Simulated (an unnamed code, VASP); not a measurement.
# Two plane-wave programs on SnO2

```
CELL_PARAMETERS angstrom
4.72072 0.00000 0.00000
0.00000 4.72072 0.00000
0.00000 0.00000 3.18876
ATOMIC_POSITIONS crystal
Sn 0.00000 0.00000 0.94731
Sn 0.50000 0.50000 0.55269
O 0.28819 0.32402 0.03065
O 0.21181 0.82402 0.46935
O 0.71181 0.67598 0.03065
O 0.78819 0.17598 0.46935
```

Change from the starting cell: mode 4 frozen in at -0.120 Å and mode 5 at -0.168 Å (largest displacements).

Alike in both runs: task single point; functional LDA; k mesh 6 × 6 × 8; occupations gaussian, width 0.05 eV; no spin polarisation.

```csv
,VASP,unnamed code
version,VASP 6.6.1,unnamed code
potentials or method,"VASP PAW LDA potentials, release 64 (Sn_d, O), cutoff 520 eV","scalar-relativistic, plane waves, PAW"
valence electrons in the cell,52,52
```

|  | VASP | unnamed code | unnamed code less VASP |
| --- | --- | --- | --- |
| gap on the k mesh at the Fermi level (eV) | 1.15 | 1.13 | -0.020 |
| least direct gap on the mesh (eV) | 1.15 | 1.13 | -0.020 |
| pressure (GPa) | 0.9 | -0.5 | -1.35 |
| traceless stress, the component that is largest in VASP (GPa) | 0.59 | 0.82 | +0.236 |
| rms of the force components (eV/Å) | 0.566 | 0.543 | -0.0232 |

LDA's correlation is that of Perdew and Zunger in VASP and of Perdew and Wang (1992) in the unnamed code. Atom by atom the forces differ by 0.035 eV/Å (rms over components).

Time and hardware:

|  | VASP | unnamed code |
| --- | --- | --- |
| wall time | not given | 20 s |
| run on | 1 core | 2 threads |
| processor | AMD EPYC 7R13 | Arm Neoverse N1 |
| launch command | `mpirun -np 1 vasp_std > vasp.out` | `dft run input.yaml --threads 2 --pin off --max-ram 4096MiB --backend cpu --events-out ev --progress --plain --runs-dir out` |

Each time is that of a single run on a shared host, so it is rough. A run may also have computed things that aren't shown. The unnamed code was a development build. These times show the scale of the cost.
